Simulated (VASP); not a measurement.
# Pb (P6_3/mmc) in VASP: notebook

The runs below take Pb through single point, with PBEsol.

Program: VASP 6.6.1. These are calculated values, not measurements. Logs are shortened: lines on timing, memory, paths and dates and some standing lists are left out, and cuts for length are marked.

## 1. The cell of the first run

The structure is hexagonal, space group P6_3/mmc (No. 194). Conventional cell: a = 3.491 Å, b = 3.491 Å, c = 11.333 Å, α = 90.00°, β = 90.00°, γ = 120.00°. Within 4.6 Å of Pb (site symmetry -3m) lie 12 Pb at 3.48 to 3.49 Å. Within 4.6 Å of Pb (site symmetry -6m2) lie 12 Pb at 3.48 to 3.49 Å.

This isn't the form of Pb at room conditions, which is fcc.

## 2. Single point, PBEsol (29.91 Å³/atom)

File INCAR:

```
ALGO = Normal
EDIFF = 1E-7
ENCUT = 520
GGA = PS
ISIF = 2
ISMEAR = -1
LASPH = T
LCHARG = F
LREAL = F
LWAVE = F
NBANDS = 36
NELM = 60
PREC = Accurate
SIGMA = 0.1
```

File KPOINTS:

```
k-points
0
Gamma
  12 12 4
```

File POSCAR:

```
Pb
1.0
    3.4913698385      0.0000000000      0.0000000000
   -1.7456849193      3.0236149742      0.0000000000
    0.0000000000      0.0000000000     11.3330246652
Pb
4
Direct
    1.0000000000      1.0000000000      0.0000000000
    1.0000000000      1.0000000000      0.5000000000
    0.3333333333      0.6666666667      0.2500000000
    0.6666666667      0.3333333333      0.7500000000
```

Potentials or basis: VASP PAW PBE potentials, release 64 (Pb_d).

Run with:

```bash
> cat potpaw_PBE.64/Pb_d/POTCAR > POTCAR
> mpirun -np 1 vasp_std > vasp.out
```

OUTCAR:

```text
EDIFF = 1E-7
   ENCUT = 520
   GGA = PS
   ISIF = 2
   ISMEAR = -1
   LASPH = T
   LREAL = F
   NELM = 60
   PREC = Accurate

 ion  position               nearest neighbor table
   1  0.000  0.000  0.000-   3 3.48   4 3.48   4 3.48   3 3.48   4 3.48   3 3.48
   2  0.000  0.000  0.500-   3 3.48   4 3.48   4 3.48   3 3.48   4 3.48   3 3.48
   3  0.333  0.667  0.250-   1 3.48   2 3.48   1 3.48   2 3.48   1 3.48   2 3.48
   4  0.667  0.333  0.750-   1 3.48   2 3.48   1 3.48   2 3.48   1 3.48   2 3.48

  LATTYP: Found a hexagonal cell.
 ALAT       =     3.4913698385
 C/A-ratio  =     3.2460109325

  Lattice vectors:

 A1 = (   3.4913698385,   0.0000000000,   0.0000000000)
 A2 = (  -1.7456849193,   3.0236149742,   0.0000000000)
 A3 = (   0.0000000000,   0.0000000000,  11.3330246652)

Analysis of symmetry for initial positions (statically):
=====================================================================
 Subroutine PRICEL returns:
 Original cell was already a primitive cell.

 Routine SETGRP: Setting up the symmetry group for a
 hexagonal supercell.

 Subroutine GETGRP returns: Found 24 space group operations
 (whereof 12 operations were pure point group operations)
 out of a pool of 24 trial point group operations.

The static configuration has the point symmetry D_3d.
 The point group associated with its full space group is D_6h.

Analysis of symmetry for dynamics (positions and initial velocities):
=====================================================================
 Subroutine PRICEL returns:
 Original cell was already a primitive cell.

 Routine SETGRP: Setting up the symmetry group for a
 hexagonal supercell.

 Subroutine GETGRP returns: Found 24 space group operations
 (whereof 12 operations were pure point group operations)
 out of a pool of 24 trial point group operations.

The dynamic configuration has the point symmetry D_3d.
 The point group associated with its full space group is D_6h.

 Subroutine INISYM returns: Found 24 space group operations
 (whereof 12 operations are pure point group operations),
 and found     1 'primitive' translations

----------------------------------------------------------------------------------------

                                     Primitive cell

  volume of cell :     119.6377

  direct lattice vectors                    reciprocal lattice vectors
     3.491369838  0.000000000  0.000000000     0.286420530  0.165364970  0.000000000
    -1.745684919  3.023614974  0.000000000     0.000000000  0.330729940  0.000000000
     0.000000000  0.000000000 11.333024665     0.000000000  0.000000000  0.088237697

  length of vectors
     3.491369838  3.491369839 11.333024665     0.330729940  0.330729940  0.088237697

  position of ions in fractional coordinates (direct lattice)
     0.000000000  0.000000000  0.000000000
     0.000000000  0.000000000  0.500000000
     0.333333333  0.666666667  0.250000000
     0.666666667  0.333333333  0.750000000

  ion indices of the primitive-cell ions
   primitive index   ion index
                 1           1
                 2           2
                 3           3
                 4           4

----------------------------------------------------------------------------------------

 KPOINTS: k-points

Automatic generation of k-mesh.
 Grid dimensions read from file:
 generate k-points for:   12   12    4

 Generating k-lattice:

  Cartesian coordinates                     Fractional coordinates (reciprocal lattice)
     0.023868378  0.013780414  0.000000000     0.083333333  0.000000000  0.000000000
     0.000000000  0.027560828  0.000000000     0.000000000  0.083333333  0.000000000
     0.000000000  0.000000000  0.022059424     0.000000000  0.000000000  0.250000000

  Length of vectors
     0.027560828  0.027560828  0.022059424

  Shift w.r.t. Gamma in fractional coordinates (k-lattice)
     0.000000000  0.000000000  0.000000000

 Subroutine IBZKPT returns following result:
 ===========================================

 Found     57 irreducible k-points:

 Following reciprocal coordinates:
            Coordinates               Weight
  0.000000  0.000000  0.000000      1.000000
  0.083333  0.000000  0.000000      6.000000
  0.166667  0.000000  0.000000      6.000000
  0.250000  0.000000  0.000000      6.000000
  0.333333 -0.000000  0.000000      6.000000
  0.416667  0.000000  0.000000      6.000000
[... 16 lines left out ...]
  0.250000  0.000000  0.250000     12.000000
  0.333333 -0.000000  0.250000     12.000000
 [... further k-points ...]
   k-points           NKPTS =     57   k-points in BZ     NKDIM =     57   number of bands    NBANDS=     36
   number of dos      NEDOS =    301   number of ions     NIONS =      4
   total plane-waves  NPLWV =  65856
   dimension x,y,z NGX =    28 NGY =   28 NGZ =   84
   dimension x,y,z NGXF=    56 NGYF=   56 NGZF=  168
   ions per type =               4
   NGX,Y,Z   is equivalent  to a cutoff of  13.33, 13.33, 12.32 a.u.
   NGXF,Y,Z  is equivalent  to a cutoff of  26.67, 26.67, 24.64 a.u.
 SYSTEM =  unknown system
   PREC   = accura    normal or accurate (medium, high low for compatibility)
   ISTART =      0    job   : 0-new  1-cont  2-samecut
   ICHARG =      2    charge: 1-file 2-atom 10-const
   ISPIN  =      1    spin polarized calculation?
   LNONCOLLINEAR =      F non collinear calculations
   LSORBIT =      F    spin-orbit coupling
   LASPH  =      T    aspherical Exc in radial PAW
   ENCUT  =  520.0 eV  38.22 Ry    6.18 a.u.   6.49  6.49 21.07*2*pi/ulx,y,z
   NELM   =     60;   NELMIN=  2; NELMDL= -5     # of ELM steps
   EDIFF  = 0.1E-06   stopping-criterion for ELM
   LREAL  =      F    real-space projection
   EDIFFG = 0.1E-05   stopping-criterion for IOM
   NSW    =      0    number of steps for IOM
   IBRION =     -1    ionic relax: 0-MD 1-quasi-New 2-CG
   NFREE  =      0    steps in history (QN), initial steepest desc. (CG)
   ISIF   =      2    stress and relaxation
   ISYM   =      2    0-nonsym 1-usesym 2-fastsym
   POTIM  = 0.5000    time-step for ionic-motion
   TEBEG  =    0.0;   TEEND  =   0.0 temperature during run
   PSTRESS=    0.0 pullay stress
   NELECT =      56.0000    total number of electrons
   NUPDOWN=      -1.0000    fix difference up-down
   EMIN   =  10.00;   EMAX   =-10.00  energy-range for DOS
   EFERMI =   0.00;   METHOD = LEGACY
   ISMEAR =    -1;   SIGMA  =   0.10  broadening in eV -4-tet -1-fermi 0-gaus
   EFERMI_NEDOS =   21; number of points for ismear=-14 and -15
   IALGO  =     38    algorithm
   IMIX   =      4    mixing-type and parameters
     AMIX     =   0.40;   BMIX     =  1.00
     AMIX_MAG =   1.60;   BMIX_MAG =  1.00
  volume/ion in A,a.u.               =      29.91       201.84
  Fermi-wavevector in a.u.,A,eV,Ry     =   1.271105  2.402040 21.983043  1.615708
  Thomas-Fermi vector in A             =   2.404056
   LORBIT       =      0    0 simple, 1 ext, 2 COOP (PROOUT), +10 PAW based schemes
   GGA     = PS    functional components
   LHFCALC =     F    Hartree Fock is set to
   AEXX    =    0.0000 exact exchange contribution
   IVDW    =     0    specifies the selected vdW correction
   LEPSILON=     F    determine dielectric tensor
   LRPA    =     F    only Hartree local field effects (RPA)
 non-spin polarized calculation
  energy-cutoff  :      520.00
  volume of cell :      119.64
 maximum number of plane-waves:      3271
 NGX is ok and might be reduce to    28

 number of electron      56.0000012 magnetization

 Free energy of the ion-electron system (eV)
  ---------------------------------------------------
  ext. energy  EPLUGINS =         0.00000000
  ---------------------------------------------------
  free energy    TOTEN  =       -16.00544225 eV

  energy without entropy =      -15.93836258  energy(sigma->0) =      -15.97190242

 E-fermi :   7.2753     XC(G=0): -10.4082

 val. band max:        7.2198067143   @ k =   0.1667   0.1667   0.2500
 cond. band min:       7.2834507666   @ k =   0.4167   0.1667   0.0000
 fundamental gap:      0.0636440523
 Fermi energy:         7.2753242243

 k-point     1 :       0.0000    0.0000    0.0000
  band No.  band energies     occupation
      1      -9.7792      2.00000
      2      -9.7564      2.00000
      3      -9.7495      2.00000
      4      -9.7415      2.00000
      5      -9.7403      2.00000
      6      -9.7403      2.00000
[... 28 lines left out ...]
     35      14.6872      0.00000
     36      14.9276      0.00000

 k-point     2 :       0.0833    0.0000    0.0000
  band No.  band energies     occupation
      1      -9.7729      2.00000
      2      -9.7625      2.00000
      3      -9.7501      2.00000
      4      -9.7399      2.00000
      5      -9.7388      2.00000
      6      -9.7374      2.00000
[... 28 lines left out ...]
     35      14.7593      0.00000
     36      14.8379      0.00000

 k-point     3 :       0.1667    0.0000    0.0000
  band No.  band energies     occupation
      1      -9.7951      2.00000
      2      -9.7732      2.00000
      3      -9.7665      2.00000
      4      -9.7333      2.00000
      5      -9.7254      2.00000
      6      -9.7098      2.00000
[... 28 lines left out ...]
     35      14.1221      0.00000
     36      14.6678      0.00000
[... 742 lines left out ...]
 k-point    23 :       0.2500    0.0000    0.2500
  band No.  band energies     occupation
      1      -9.8306      2.00000
      2      -9.8090      2.00000
      3      -9.7726      2.00000
      4      -9.7387      2.00000
      5      -9.7274      2.00000
      6      -9.7094      2.00000
[... 28 lines left out ...]
     35      13.0350      0.00000
     36      13.8297      0.00000

 k-point    24 :       0.3333   -0.0000    0.2500
  band No.  band energies     occupation
      1      -9.8645      2.00000
      2      -9.8347      2.00000
      3      -9.7915      2.00000
      4      -9.7626      2.00000
      5      -9.7540      2.00000
      6      -9.7254      2.00000
[... 28 lines left out ...]
     35      12.1584      0.00000
     36      13.2222      0.00000

 [... further k-points ...]

------------------------ aborting loop because EDIFF is reached ----------------------------------------

  FORCE on cell =-STRESS in cart. coord.  units (eV):
  Direction    XX          YY          ZZ          XY          YZ          ZX
  --------------------------------------------------------------------------------------
  -------------------------------------------------------------------------------------
  Total       -0.0394731     -0.0394731      0.2687499      0.0000000     -0.0000000      0.0000000
  in kB       -0.5286196     -0.5286196      3.5990739      0.0000000     -0.0000000      0.0000000
  external PRESSURE =       0.8472782 kB  Pullay stress =       0.0000000 kB

 VOLUME and BASIS-vectors are now :
 -----------------------------------------------------------------------------
  energy-cutoff  :      520.00
  volume of cell :      119.64
      direct lattice vectors                 reciprocal lattice vectors
     3.491369838  0.000000000  0.000000000     0.286420530  0.165364970  0.000000000
    -1.745684919  3.023614974  0.000000000     0.000000000  0.330729940  0.000000000
     0.000000000  0.000000000 11.333024665     0.000000000  0.000000000  0.088237697

 POSITION                                       TOTAL-FORCE (eV/Angst)
 -----------------------------------------------------------------------------------
      0.00000      0.00000      0.00000         0.000000      0.000000      0.000000
      0.00000      0.00000      5.66651         0.000000      0.000000      0.000000
     -0.00000      2.01574      2.83326        -0.000000      0.000000     -0.000000
      1.74568      1.00787      8.49977        -0.000000     -0.000000      0.000000
 -----------------------------------------------------------------------------------
    total drift:                                0.000000     -0.000000      0.000000

  FREE ENERGIE OF THE ION-ELECTRON SYSTEM (eV)
  ---------------------------------------------------
  free  energy   TOTEN  =       -16.0054422525 eV

  energy  without entropy=      -15.9383625831  energy(sigma->0) =      -15.97190242
```

Run time: 2 min. Hardware: 1 thread of Intel Xeon Platinum 8488C (Sapphire Rapids), shared host; peak memory 0.34 GiB.

Results:

```
Free energy            : -16.0054 eV
Pressure               : 0.1 GPa
Band gap on the k mesh : zero (bands 28 and 29 overlap by 7.78 eV)
```

Stress tensor (GPa, compression positive):
```
-0.05  0.00  0.00
 0.00 -0.05  0.00
 0.00  0.00  0.36
```

Caveat: the PAW data sets were made with another functional, which shifts forces and pressure a little; spin-orbit coupling is left out, which moves the levels of the heavy elements.

(Continued in part 2 of 2.)

The gap in the log of VASP goes by the Fermi energy; the results here count the filled bands.